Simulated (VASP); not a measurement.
Write the native input for VASP 6.6.1 that does the following.

- Task: single point
- Functional: PBE
- Potentials or basis: VASP PAW PBE potentials, release 64 (W_sv, O)
- Cutoff: 600 eV
- k mesh: 7 × 7 × 4
- Occupations: gaussian, width 0.2 eV
- Spin: no spin polarisation
- Dipole correction: no
- Further INCAR settings: ALGO = Normal; EDIFF = 1e-06; NBANDS = 24

The structure of W2O lies in POSCAR:

```
W2O
1.0
    2.6629835891      0.0000000000      0.0000000000
    0.0000000000      2.6629835891      0.0000000000
    0.0000000000      0.0000000000      5.7956484731
W O
2 1
Direct
    0.5000000000      0.5000000000      0.7830805704
    0.5000000000      0.5000000000      0.2169194296
    0.0000000000      0.0000000000      0.5000000000
```

The cell was generated, and may not be a known phase.

These files were run (other wordings do the same):

INCAR

```
PREC = Accurate ; ENCUT = 600
EDIFF = 1E-6 ; ISMEAR = 0
SIGMA = 0.2 ; LREAL = F
LASPH = T ; NELM = 120
ALGO = Normal ; ISIF = 2
LWAVE = F ; LCHARG = F
GGA = PE ; NBANDS = 24
GGA_COMPAT = F
```

KPOINTS

```
Automatic mesh
0
Gamma
  7 7 4
```

Potentials or basis: VASP PAW PBE potentials, release 64 (W_sv, O).

Command:

```sh
$ cat potpaw_PBE.64/W_sv/POTCAR potpaw_PBE.64/O/POTCAR > POTCAR
$ mpirun -np 1 vasp_std > vasp.out
```

Results of the run:

- Pressure: 0.6 GPa
- Largest force: 0.016 eV/Å
- Band gap on the k mesh: zero (bands 17 and 18 overlap by 1.34 eV)

Caveat: spin-orbit coupling is left out, which moves the levels of the heavy elements.

Run time: 20 s on 1 thread of Intel Xeon 8481C, with other jobs on the host, peak memory 0.19 GiB.
